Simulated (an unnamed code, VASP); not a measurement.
## One calculation of CuO, two programs

Contents of INCAR:

```
SYSTEM = CuO
PREC = Accurate ; ENCUT = 820
EDIFF = 1E-6 ; ISMEAR = -1
SIGMA = 0.05 ; LREAL = .FALSE.
LASPH = .TRUE. ; NELM = 120
ALGO = Normal ; ISIF = 2
LWAVE = .FALSE. ; LCHARG = .TRUE.
GGA = PS ; LELF = .TRUE.
LVHAR = .TRUE. ; NBANDS = 33
GGA_COMPAT = .FALSE.
```

File KPOINTS:

```
regular mesh
0
G
  8 8 6
  0 0 0
```

The input POSCAR:

```
CuO
1.0
    2.3418500000     -1.7113000000      0.0000000000
    2.3418500000      1.7113000000      0.0000000000
   -0.8500274268      0.0000000000      5.0578693947
Cu O
2 2
Direct
    0.5000000000      0.0000000000      0.5000000000
    0.0000000000      0.5000000000      0.0000000000
    0.4184000000      0.5816000000      0.7500000000
    0.5816000000      0.4184000000      0.2500000000
```

The input input.yaml:

```yaml
crystal:
  lattice:
    - [2.34185, -1.7113, 0.0]
    - [2.34185, 1.7113, 0.0]
    - [-0.8500274268, 0.0, 5.0578693947]
  atoms:
    - { symbol: Cu, position: [0.5, 0.0, 0.5] }
    - { symbol: Cu, position: [0.0, 0.5, 0.0] }
    - { symbol: O, position: [0.4184, 0.5816, 0.75] }
    - { symbol: O, position: [0.5816, 0.4184, 0.25] }
hamiltonian:
  xc: pbesol
  pseudopotentials: { kind: paw }
kpoints:
  mp_grid: { grid: [8, 8, 6] }
scf:
  occupations: { method: fermi_dirac, width: 0.05 }
  n_extra_bands: 10
output:
  forces: true
  stress: true
  eigenvalues: true
  dos: { projected: false, de: 0.05, nscf_kmesh: { grid: [12, 12, 9] } }
```

Alike in both runs: functional PBEsol; k mesh 8 × 8 × 6; occupations fermi-dirac, width 0.05 eV; no spin polarisation.

```csv
,VASP,unnamed code
version,VASP 6.6.1,unnamed code
potentials or method,"VASP PAW PBE potentials, release 64 (Cu_sv_GW, O)",unnamed-code PAW
plane-wave cutoff (eV),820,420
valence electrons in the cell,50,50
task,single point,density of states
```

VASP gave:

| Item | Value |
| --- | --- |
| gap on the k mesh at the Fermi level (eV) | none |
| pressure (GPa) | -3.4 |
| traceless stress, the component that is largest in VASP (GPa) | 2.47 |
| rms of the force components (eV/Å) | 0.147 |

Question: Estimate the unnamed code's values.

Answer: gap on the k mesh at the Fermi level (eV): none; pressure (GPa): -2.7; traceless stress, the component that is largest in VASP (GPa): 2.51; rms of the force components (eV/Å): 0.149.

VASP's potentials were made for PBE, not for PBEsol. Atom by atom the forces differ by 0.003 eV/Å (rms over components). A gap of «none» marks a metal or a gap that the smearing closes. The functional is the same, so the differences come from potentials, cutoffs and numerics.

Run times:

- unnamed code: 5.2 s of wall time on 2 threads of an Intel Xeon 6975P-C (Granite Rapids), started by `dft run input.yaml --threads 2 --pin off --max-ram 5632MiB --backend cpu --events-out ev --progress --plain --runs-dir out`.

Each time is that of a single run on a host shared with other jobs, which can slow it. A run may also have computed things that aren't shown. The unnamed code was a development build.
